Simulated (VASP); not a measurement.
A run of VASP 6.6.1 is set up as follows.

The input INCAR:

```
PREC = Accurate
ENCUT = 430
EDIFF = 1E-6
ISMEAR = 0
SIGMA = 0.02
LREAL = F
LASPH = T
NELM = 200
ALGO = Normal
ISIF = 2
LWAVE = F
LCHARG = F
LMAXMIX = 4
LDAU = T
LDAUTYPE = 2
LDAUL = 2 -1
LDAUU = 5 0
LDAUJ = 0 0
LDAUPRINT = 1
LDIPOL = T
IDIPOL = 3
DIPOL = 0.5 0.5 0.500
GGA = PE
IVDW = 12
NBANDS = 22
GGA_COMPAT = F
NELMDL = -8
```

The input KPOINTS:

```
Automatic mesh
0
Gamma
  9 9 1
```

The input POSCAR:

```
PtS2
1.0
    3.5413052833      0.0000000000      0.0000000000
   -1.7706526417      3.0668603379      0.0000000000
    0.0000000000      0.0000000000     32.0000000000
Pt S
1 2
Direct
    0.0000000000      0.0000000000      0.5000000000
    0.3333333333      0.6666666667      0.5388105915
    0.6666666667      0.3333333333      0.4611894085
```

Potentials or basis: VASP PAW PBE potentials, release 64 (Pt_sv_GW, S).

Launch:

```sh
$ cat potpaw_PBE.64/Pt_sv_GW/POTCAR potpaw_PBE.64/S/POTCAR > POTCAR
$ mpirun -np 1 vasp_std > vasp.out
```

(1) Predict the band gap on the k mesh.

(2) What does it give for the largest force?

(3) What does it give for the dispersion energy per atom?

Results:

(1) 2.03 eV (least direct gap 2.08 eV).

(2) 0.098 eV/Å.

(3) -0.276 eV.

Caveat: spin-orbit coupling is left out, which moves the levels of the heavy elements.

Timing: the PBE+D3(BJ)+U single point behind this (3 atoms in its input) needed 2.6 min of wall time on one MPI rank of AMD EPYC 7R43 (Zen 3). The host was shared with other jobs, which can slow a run.
